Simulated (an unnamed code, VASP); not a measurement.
## Pt in VASP and in the unnamed code

The input INCAR:

```
PREC = Accurate
ENCUT = 520
EDIFF = 1E-6
ISMEAR = 0
SIGMA = 0.15
LREAL = False
LASPH = True
NELM = 100
ALGO = Fast
ISIF = 2
LWAVE = False
LCHARG = False
NBANDS = 28
```

Contents of KPOINTS:

```
regular mesh
0
Gamma
  18 18 6
```

Contents of POSCAR:

```
Pt
1.0
    2.7082945870      0.0000000000      0.0000000000
   -1.3541472935      2.3454519133      0.0000000000
    0.0000000000      0.0000000000      9.3530207388
Pt
4
Direct
    0.6242086218      0.3444186171      0.3750000000
    0.6242086218      0.3444186171      0.8750000000
    0.3757913782      0.6555813829      0.1250000000
    0.3757913782      0.6555813829      0.6250000000
```

Input for the unnamed code:

```yaml
crystal:
  lattice:
    - [2.708294587, 0.0, 0.0]
    - [-1.3541472935, 2.3454519133, 0.0]
    - [0.0, 0.0, 9.3530207388]
  atoms:
    - { symbol: Pt, position: [0.6242086218, 0.3444186171, 0.375] }
    - { symbol: Pt, position: [0.6242086218, 0.3444186171, 0.875] }
    - { symbol: Pt, position: [0.3757913782, 0.6555813829, 0.125] }
    - { symbol: Pt, position: [0.3757913782, 0.6555813829, 0.625] }
basis:
  ecutwfc: 420
kpoints:
  mp_grid: { grid: [18, 18, 6] }
hamiltonian:
  xc: lda
  pseudopotentials: { kind: paw, paw: { folder: soft_1 } }
scf:
  occupations: { method: gaussian, width: 0.15 }
output:
  forces: true
  stress: true
  eigenvalues: true
```

Change from the starting cell: mode 1 frozen in at -0.130 Å and mode 2 at +0.026 Å (largest displacements).

Alike in both runs: task single point; functional LDA; k mesh 18 × 18 × 6; occupations gaussian, width 0.15 eV; no spin polarisation.

```csv
,VASP,unnamed code
version,VASP 6.6.1,unnamed code
potentials or method,"VASP PAW LDA potentials, release 64 (Pt)","scalar-relativistic, plane waves, PAW"
plane-wave cutoff (eV),520,420
valence electrons in the cell,40,72
```

The unnamed code gave:

- gap on the k mesh at the Fermi level (eV): none
- pressure (GPa): 1.0
- traceless stress, the component that is largest in VASP (GPa): -1.92
- rms of the force components (eV/Å): 0.129

Estimate VASP's values.

gap on the k mesh at the Fermi level (eV): none; pressure (GPa): 2.0; traceless stress, the component that is largest in VASP (GPa): -1.80; rms of the force components (eV/Å): 0.132.

The unnamed code warns that its potentials were made for another functional, while VASP's fit it. LDA's correlation is that of Perdew and Zunger in VASP and of Perdew and Wang (1992) in the unnamed code. Atom by atom the forces differ by 0.004 eV/Å (rms over components). A gap of «none» marks a metal or a gap that the smearing closes. VASP's potentials hold 40 valence electrons a cell and the unnamed code's 72, so a difference there can come from the potentials and not from the codes.

Spin-orbit coupling is off throughout.

Run times:

- unnamed code: 18 s of wall time on 4 threads of an Arm Neoverse V1, started by `dft run input.yaml --threads 4 --pin off --max-ram 8192MiB --backend cpu --events-out ev --progress --plain --runs-dir out`.

Each time is that of a single run on a shared host, so it is rough. A time includes anything else that the run computed. The unnamed code was a development build.
